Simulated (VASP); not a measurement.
# CsCaH3 (Pm-3m) in VASP: notebook

Runs on CsCaH3. Level: LDA. Tasks: single point.

All numbers are computed with VASP 6.6.1; they aren't measurements. Logs are shortened: lines on timing, memory, paths and dates and some standing lists are left out, and cuts for length are marked.

### 1 The cell of the first run

The structure is cubic, space group Pm-3m (No. 221). The conventional cell has a = 4.495 Å, b = 4.495 Å, c = 4.495 Å, α = 90.00°, β = 90.00°, γ = 90.00°. Within 4.2 Å of Cs (site symmetry m-3m) lie 12 H at 3.18 Å and 8 Ca at 3.89 Å. Within 3.0 Å of Ca (site symmetry m-3m) lie 6 H at 2.25 Å. Within 3.0 Å of H (site symmetry 4/mmm) lie 2 Ca at 2.25 Å.

### 2 Single point, LDA

INCAR reads:

```
SYSTEM = CsCaH3
PREC = Accurate ; ENCUT = 500
EDIFF = 1E-6 ; ISMEAR = 0
SIGMA = 0.01 ; LREAL = .FALSE.
LASPH = .TRUE. ; NELM = 120
ALGO = Normal ; ISIF = 2
LWAVE = .FALSE. ; LCHARG = .FALSE.
NBANDS = 19 ; GGA_COMPAT = .FALSE.
```

KPOINTS reads:

```
regular mesh
0
G
  4 4 4
  0 0 0
```

POSCAR reads:

```
CsCaH3
1.0
    4.4945138675      0.0000000000      0.0000000000
    0.0000000000      4.4945138675      0.0000000000
    0.0000000000      0.0000000000      4.4945138675
Cs Ca H
1 1 3
Direct
    0.0000000000      0.0000000000      0.0000000000
    0.5000000000      0.5000000000      0.5000000000
    0.5000000000      0.0000000000      0.5000000000
    0.0000000000      0.5000000000      0.5000000000
    0.5000000000      0.5000000000      0.0000000000
```

Potentials or basis: VASP PAW LDA potentials, release 64 (Cs_sv, Ca_sv, H).

On the command line:

```bash
$ cat potpaw_LDA.64/Cs_sv/POTCAR potpaw_LDA.64/Ca_sv/POTCAR potpaw_LDA.64/H/POTCAR > POTCAR
$ mpirun -np 1 vasp_std > vasp.out
```

OUTCAR:

```text
SYSTEM = CsCaH3
   PREC = Accurate
   ENCUT = 500
   EDIFF = 1E-6
   ISMEAR = 0
   LREAL = .FALSE.
   LASPH = .TRUE.
   NELM = 120
   ISIF = 2

 ion  position               nearest neighbor table
   1  0.000  0.000  0.000-
   2  0.500  0.500  0.500-
   3  0.500  0.000  0.500-
   4  0.000  0.500  0.500-
   5  0.500  0.500  0.000-

  LATTYP: Found a simple cubic cell.
 ALAT       =     4.4945138675

  Lattice vectors:

 A1 = (   4.4945138675,   0.0000000000,   0.0000000000)
 A2 = (   0.0000000000,   4.4945138675,   0.0000000000)
 A3 = (   0.0000000000,   0.0000000000,   4.4945138675)

Analysis of symmetry for initial positions (statically):
=====================================================================
 Subroutine PRICEL returns:
 Original cell was already a primitive cell.

 Routine SETGRP: Setting up the symmetry group for a
 simple cubic supercell.

 Subroutine GETGRP returns: Found 48 space group operations
 (whereof 48 operations were pure point group operations)
 out of a pool of 48 trial point group operations.

The static configuration has the point symmetry O_h .

Analysis of symmetry for dynamics (positions and initial velocities):
=====================================================================
 Subroutine PRICEL returns:
 Original cell was already a primitive cell.

 Routine SETGRP: Setting up the symmetry group for a
 simple cubic supercell.

 Subroutine GETGRP returns: Found 48 space group operations
 (whereof 48 operations were pure point group operations)
 out of a pool of 48 trial point group operations.

The dynamic configuration has the point symmetry O_h .

 Subroutine INISYM returns: Found 48 space group operations
 (whereof 48 operations are pure point group operations),
 and found     1 'primitive' translations

----------------------------------------------------------------------------------------

                                     Primitive cell

  volume of cell :      90.7921

  direct lattice vectors                    reciprocal lattice vectors
     4.494513868  0.000000000  0.000000000     0.222493473  0.000000000  0.000000000
     0.000000000  4.494513868  0.000000000     0.000000000  0.222493473  0.000000000
     0.000000000  0.000000000  4.494513868     0.000000000  0.000000000  0.222493473

  length of vectors
     4.494513868  4.494513868  4.494513868     0.222493473  0.222493473  0.222493473

  position of ions in fractional coordinates (direct lattice)
     0.000000000  0.000000000  0.000000000
     0.500000000  0.500000000  0.500000000
     0.500000000  0.000000000  0.500000000
     0.000000000  0.500000000  0.500000000
     0.500000000  0.500000000  0.000000000

  ion indices of the primitive-cell ions
   primitive index   ion index
                 1           1
                 2           2
                 3           3
                 4           4
                 5           5

----------------------------------------------------------------------------------------

 KPOINTS: regular mesh

Automatic generation of k-mesh.
 Grid dimensions read from file:
 generate k-points for:    4    4    4

 Generating k-lattice:

  Cartesian coordinates                     Fractional coordinates (reciprocal lattice)
     0.055623368  0.000000000  0.000000000     0.250000000  0.000000000  0.000000000
     0.000000000  0.055623368  0.000000000     0.000000000  0.250000000  0.000000000
     0.000000000  0.000000000  0.055623368     0.000000000  0.000000000  0.250000000

  Length of vectors
     0.055623368  0.055623368  0.055623368

  Shift w.r.t. Gamma in fractional coordinates (k-lattice)
     0.000000000  0.000000000  0.000000000

 Subroutine IBZKPT returns following result:
 ===========================================

 Found     10 irreducible k-points:

 Following reciprocal coordinates:
            Coordinates               Weight
  0.000000  0.000000  0.000000      1.000000
  0.250000  0.000000  0.000000      6.000000
  0.500000  0.000000  0.000000      3.000000
  0.250000  0.250000  0.000000     12.000000
  0.500000  0.250000  0.000000     12.000000
  0.500000  0.500000  0.000000      3.000000
  0.250000  0.250000  0.250000      8.000000
  0.500000  0.250000  0.250000     12.000000
  0.500000  0.500000  0.250000      6.000000
  0.500000  0.500000  0.500000      1.000000
   k-points           NKPTS =     10   k-points in BZ     NKDIM =     10   number of bands    NBANDS=     19
   number of dos      NEDOS =    301   number of ions     NIONS =      5
   total plane-waves  NPLWV =  46656
   dimension x,y,z NGX =    36 NGY =   36 NGZ =   36
   dimension x,y,z NGXF=    72 NGYF=   72 NGZF=   72
   ions per type =               1   1   3
   NGX,Y,Z   is equivalent  to a cutoff of  13.32, 13.32, 13.32 a.u.
   NGXF,Y,Z  is equivalent  to a cutoff of  26.63, 26.63, 26.63 a.u.
 SYSTEM =  CsCaH3
   PREC   = accura    normal or accurate (medium, high low for compatibility)
   ISTART =      0    job   : 0-new  1-cont  2-samecut
   ICHARG =      2    charge: 1-file 2-atom 10-const
   ISPIN  =      1    spin polarized calculation?
   LNONCOLLINEAR =      F non collinear calculations
   LSORBIT =      F    spin-orbit coupling
   LASPH  =      T    aspherical Exc in radial PAW
   ENCUT  =  500.0 eV  36.75 Ry    6.06 a.u.   8.19  8.19  8.19*2*pi/ulx,y,z
   NELM   =    120;   NELMIN=  2; NELMDL= -5     # of ELM steps
   EDIFF  = 0.1E-05   stopping-criterion for ELM
   LREAL  =      F    real-space projection
   EDIFFG = 0.1E-04   stopping-criterion for IOM
   NSW    =      0    number of steps for IOM
   IBRION =     -1    ionic relax: 0-MD 1-quasi-New 2-CG
   NFREE  =      0    steps in history (QN), initial steepest desc. (CG)
   ISIF   =      2    stress and relaxation
   ISYM   =      2    0-nonsym 1-usesym 2-fastsym
   POTIM  = 0.5000    time-step for ionic-motion
   TEBEG  =    0.0;   TEEND  =   0.0 temperature during run
   PSTRESS=    0.0 pullay stress
   NELECT =      22.0000    total number of electrons
   NUPDOWN=      -1.0000    fix difference up-down
   EMIN   =  10.00;   EMAX   =-10.00  energy-range for DOS
   EFERMI =   0.00;   METHOD = LEGACY
   ISMEAR =     0;   SIGMA  =   0.01  broadening in eV -4-tet -1-fermi 0-gaus
   EFERMI_NEDOS =   21; number of points for ismear=-14 and -15
   IALGO  =     38    algorithm
   IMIX   =      4    mixing-type and parameters
     AMIX     =   0.40;   BMIX     =  1.00
     AMIX_MAG =   1.60;   BMIX_MAG =  1.00
  volume/ion in A,a.u.               =      18.16       122.54
  Fermi-wavevector in a.u.,A,eV,Ry     =   1.020625  1.928702 14.172863  1.041676
  Thomas-Fermi vector in A             =   2.154205
   LORBIT       =      0    0 simple, 1 ext, 2 COOP (PROOUT), +10 PAW based schemes
   GGA     = CA    functional components
   LHFCALC =     F    Hartree Fock is set to
   AEXX    =    0.0000 exact exchange contribution
   IVDW    =     0    specifies the selected vdW correction
   LEPSILON=     F    determine dielectric tensor
   LRPA    =     F    only Hartree local field effects (RPA)
 non-spin polarized calculation
 Gauss-broadening in eV      SIGMA  =   0.01
  energy-cutoff  :      500.00
  volume of cell :       90.79
 maximum number of plane-waves:      2325
 NGX is ok and might be reduce to    36

 number of electron      21.9999998 magnetization

 Free energy of the ion-electron system (eV)
  ---------------------------------------------------
  ext. energy  EPLUGINS =         0.00000000
  ---------------------------------------------------
  free energy    TOTEN  =       -15.95293244 eV

  energy without entropy =      -15.95293244  energy(sigma->0) =      -15.95293244

 E-fermi :   0.0114     XC(G=0):  -8.7026

 val. band max:       -0.0698235558   @ k =   0.5000   0.5000   0.0000
 cond. band min:       2.6057912078   @ k =   0.5000   0.5000   0.0000
 fundamental gap:      2.6756147636
 Fermi energy:         0.0114344016

 k-point     1 :       0.0000    0.0000    0.0000
  band No.  band energies     occupation
      1     -38.4618      2.00000
      2     -20.2531      2.00000
      3     -19.7873      2.00000
      4     -19.7873      2.00000
      5     -19.7873      2.00000
      6      -6.9546      2.00000
[... 11 lines left out ...]
     18       7.3989      0.00000
     19       7.3989      0.00000

 k-point     2 :       0.2500    0.0000    0.0000
  band No.  band energies     occupation
      1     -38.4612      2.00000
      2     -20.2539      2.00000
      3     -19.7874      2.00000
      4     -19.7862      2.00000
      5     -19.7862      2.00000
      6      -7.3436      2.00000
[... 11 lines left out ...]
     18       6.1813      0.00000
     19       7.2664      0.00000

 k-point     3 :       0.5000    0.0000    0.0000
  band No.  band energies     occupation
      1     -38.4606      2.00000
      2     -20.2558      2.00000
      3     -19.7862      2.00000
      4     -19.7851      2.00000
      5     -19.7851      2.00000
      6      -7.6655      2.00000
[... 11 lines left out ...]
     18       5.7616      0.00000
     19       6.7822      0.00000

 k-point     4 :       0.2500    0.2500    0.0000
  band No.  band energies     occupation
      1     -38.4606      2.00000
      2     -20.2391      2.00000
      3     -19.8052      2.00000
      4     -19.7857      2.00000
      5     -19.7852      2.00000
      6      -7.3219      2.00000
[... 99 lines left out ...]
     18       6.9677      0.00000
     19       8.0470      0.00000

 k-point     9 :       0.5000    0.5000    0.2500
  band No.  band energies     occupation
      1     -38.4588      2.00000
      2     -20.1767      2.00000
      3     -19.8217      2.00000
      4     -19.8217      2.00000
      5     -19.8018      2.00000
      6      -7.3933      2.00000
[... 11 lines left out ...]
     18       7.9321      0.00000
     19       8.7146      0.00000

 k-point    10 :       0.5000    0.5000    0.5000
  band No.  band energies     occupation
      1     -38.4582      2.00000
      2     -20.1622      2.00000
      3     -19.8202      2.00000
      4     -19.8202      2.00000
      5     -19.8202      2.00000
      6      -7.3384      2.00000
[... 11 lines left out ...]
     18       8.8317      0.00000
     19       8.8317      0.00000

------------------------ aborting loop because EDIFF is reached ----------------------------------------

  FORCE on cell =-STRESS in cart. coord.  units (eV):
  Direction    XX          YY          ZZ          XY          YZ          ZX
  --------------------------------------------------------------------------------------
  -------------------------------------------------------------------------------------
  Total       -0.2358198     -0.2358198     -0.2358198      0.0000000      0.0000000     -0.0000000
  in kB       -4.1614303     -4.1614303     -4.1614303      0.0000000      0.0000000     -0.0000000
  external PRESSURE =      -4.1614303 kB  Pullay stress =       0.0000000 kB

 VOLUME and BASIS-vectors are now :
 -----------------------------------------------------------------------------
  energy-cutoff  :      500.00
  volume of cell :       90.79
      direct lattice vectors                 reciprocal lattice vectors
     4.494513868  0.000000000  0.000000000     0.222493473  0.000000000  0.000000000
     0.000000000  4.494513868  0.000000000     0.000000000  0.222493473  0.000000000
     0.000000000  0.000000000  4.494513868     0.000000000  0.000000000  0.222493473

 POSITION                                       TOTAL-FORCE (eV/Angst)
 -----------------------------------------------------------------------------------
      0.00000      0.00000      0.00000         0.000000      0.000000      0.000000
      2.24726      2.24726      2.24726         0.000000      0.000000      0.000000
      2.24726      0.00000      2.24726         0.000000      0.000000      0.000000
      0.00000      2.24726      2.24726         0.000000      0.000000      0.000000
      2.24726      2.24726      0.00000         0.000000      0.000000      0.000000
 -----------------------------------------------------------------------------------
    total drift:                                0.000000      0.000000      0.000000

  FREE ENERGIE OF THE ION-ELECTRON SYSTEM (eV)
  ---------------------------------------------------
  free  energy   TOTEN  =       -15.9529324358 eV

  energy  without entropy=      -15.9529324358  energy(sigma->0) =      -15.95293244
```

Wall time 34 s (1 thread of Intel Xeon 8259CL, shared host); peak memory 0.18 GiB.

Results:

```
Free energy            : -15.9529 eV
Pressure               : -0.4 GPa
Band gap on the k mesh : 2.68 eV
```

Caveat: spin-orbit coupling is left out, which moves the levels of the heavy elements. A k mesh can miss the band edges.

### 3 Single point, LDA

This run uses another cell than the first one, of 18.68 Å³/atom.

INCAR reads:

```
PREC     = Accurate       # precision mode
ENCUT    = 500            # plane-wave cutoff, eV
EDIFF    = 1E-6           # SCF threshold, eV
ISMEAR   = 0              # smearing method
SIGMA    = 0.01           # smearing width, eV
LREAL    = False          # projectors in reciprocal space
LASPH    = True           # aspherical terms in the spheres
NELM     = 120            # most SCF steps
ALGO     = Normal         # electronic algorithm
ISIF     = 2              # what is computed and relaxed
LWAVE    = False          # write WAVECAR
LCHARG   = False          # write CHGCAR
NBANDS   = 19             # bands
GGA_COMPAT= False
```

KPOINTS reads:

```
Automatic mesh
0
Gamma
  4 4 4
```

POSCAR, as its differences from that of step 2:

```diff
@@ -2,5 +2,5 @@
 1.0
-    4.4945138675      0.0000000000      0.0000000000
-    0.0000000000      4.4945138675      0.0000000000
-    0.0000000000      0.0000000000      4.4945138675
+    4.5375261830      0.0000000000      0.0000000000
+    0.0000000000      4.5375261830      0.0000000000
+    0.0000000000      0.0000000000      4.5375261830
 Cs Ca H
```

Potentials or basis: VASP PAW LDA potentials, release 64 (Cs_sv, Ca_sv, H).

On the command line:

```bash
$ cat potpaw_LDA.64/Cs_sv/POTCAR potpaw_LDA.64/Ca_sv/POTCAR potpaw_LDA.64/H/POTCAR > POTCAR
$ mpirun -np 1 vasp_std > vasp.out
```

It took 29 s on 1 thread of Intel Xeon 8259CL, shared host; peak memory 0.18 GiB.

The run converged. Its results:

```
Free energy            : -15.9415 eV
Pressure               : -1.1 GPa
Band gap on the k mesh : 2.72 eV
```

Levels at points of the mesh, in eV from the valence-band top:
```csv
k point,band 9,band 10,band 11,band 12,band 13,band 14
"(0.00, 0.00, 0.00)",-2.97,-0.84,-0.84,5.39,5.39,5.39
"(0.50, 0.00, 0.00)",-1.26,-0.98,-0.53,4.59,5.20,5.20
"(0.50, 0.50, 0.00)",-1.67,0.00,0.00,2.72,4.17,4.17
"(0.50, 0.50, 0.50)",-0.71,-0.71,-0.71,4.51,4.51,4.51
```

Caveat: spin-orbit coupling is left out, which moves the levels of the heavy elements. A k mesh can miss the band edges.
